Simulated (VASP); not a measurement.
Input of a VASP 6.6.1 run:

The input INCAR:

```
PREC = Accurate
ENCUT = 500
EDIFF = 1E-6
ISMEAR = 0
SIGMA = 0.05
LREAL = False
LASPH = True
NELM = 200
ALGO = Normal
ISIF = 2
LWAVE = False
LCHARG = False
ISPIN = 2
MAGMOM = 2 -2 0 0 0 0
LORBIT = 11
LMAXMIX = 6
LDAU = True
LDAUTYPE = 2
LDAUL = 3 -1
LDAUU = 3 0
LDAUJ = 0 0
LDAUPRINT = 1
GGA = PE
NBANDS = 28
GGA_COMPAT = False
```

Contents of KPOINTS:

```
Automatic mesh
0
Gamma
  10 10 5
```

File POSCAR:

```
PaH2
1.0
    0.0000000000      2.6898428305      2.6898428305
    2.6898428305      0.0000000000      2.6898428305
    5.3796856610      5.3796856610      0.0000000000
Pa H
2 4
Direct
    0.0000000000      0.0000000000      0.0000000000
    0.0000000000      0.0000000000      0.5000000000
    0.2500000000      0.2500000000      0.1250000000
    0.7500000000      0.7500000000      0.3750000000
    0.2500000000      0.2500000000      0.6250000000
    0.7500000000      0.7500000000      0.8750000000
```

Potentials or basis: VASP PAW PBE potentials, release 64 (Pa, H).

The run is started by

```sh
$ cat potpaw_PBE.64/Pa/POTCAR potpaw_PBE.64/H/POTCAR > POTCAR
$ mpirun -np 1 vasp_std > vasp.out
```

Q: Estimate the site moments.

A: Pa +1.06, -1.06; H -0.00, +0.00 (each value once) μB.

Q: What does it give for the pressure?

A: -0.8 GPa.

Q: Predict the net moment.

A: 0.00 μB per cell.

Eigenvalues of the final occupation matrices:
| site | spin | trace | eigenvalues |
| --- | --- | --- | --- |
| site 1 f | 1 | 1.08 | 0.01 0.01 0.03 0.05 0.05 0.05 0.89 |
| site 1 f | 2 | 0.15 | 0.00 0.00 0.00 0.03 0.03 0.03 0.04 |
| site 2 f | 1 | 0.15 | 0.00 0.00 0.00 0.03 0.03 0.03 0.04 |
| site 2 f | 2 | 1.08 | 0.01 0.01 0.03 0.05 0.05 0.05 0.89 |

Caveat: spin-orbit coupling is left out, which moves the levels of the heavy elements; the U is typed as a test and isn't derived for this compound.

Run time: the PBE+U single point behind this (6 atoms in its input) took 10 min on one MPI rank of Intel Xeon 8259CL. The host was shared with other jobs, which can slow a run.
